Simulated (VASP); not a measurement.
Runs of VASP 6.6.1 on S. The structure is that of space group P6/mmm (No. 191), or close to it. The cells are those of the table. This isn't the form of S at room conditions, which is orthorhombic, of S8 rings.

| cell | gap on the mesh (eV) | pressure (GPa) |
| --- | --- | --- |
| a = 3.669, b = 3.669, c = 2.134 Å, angles 90.0, 90.0, 120.0°, 1 atom | none | 0.2 |
| a = 2.909, b = 2.909, c = 2.176 Å, angles 90.0, 90.0, 120.0°, 1 atom | none | 10.7 |
| a = 3.134, b = 3.134, c = 2.175 Å, angles 90.0, 90.0, 120.0°, 1 atom | none | (b) |
| a = 2.680, b = 2.680, c = 2.204 Å, angles 90.0, 90.0, 120.0°, 1 atom | none | (a) |
| a = 3.411, b = 3.411, c = 2.152 Å, angles 90.0, 90.0, 120.0°, 1 atom | none | 0.3 |

Alike in all rows: task single point; level PBE; potentials or basis VASP PAW PBE potentials, release 64 (S); no spin polarisation; k mesh 16 × 16 × 14; cutoff (eV) 500; smearing fermi-dirac 0.08 eV.

Question: Estimate the missing entries.

Answer: (a) 26.8; (b) 2.5.

Caveats: the cell stands under pressure (at least some runs).

A gap of «none» marks levels without a gap at the run's occupations.

Run times: 5 timed runs behind this (PBE single point) took 12 to 28 s of wall time each (median 18 s), on one MPI rank of Intel Xeon (Emerald Rapids) or Intel Xeon 8481C. Launch command: `mpirun -np 1 vasp_std > vasp.out`. The hosts were shared, so the times are rough.
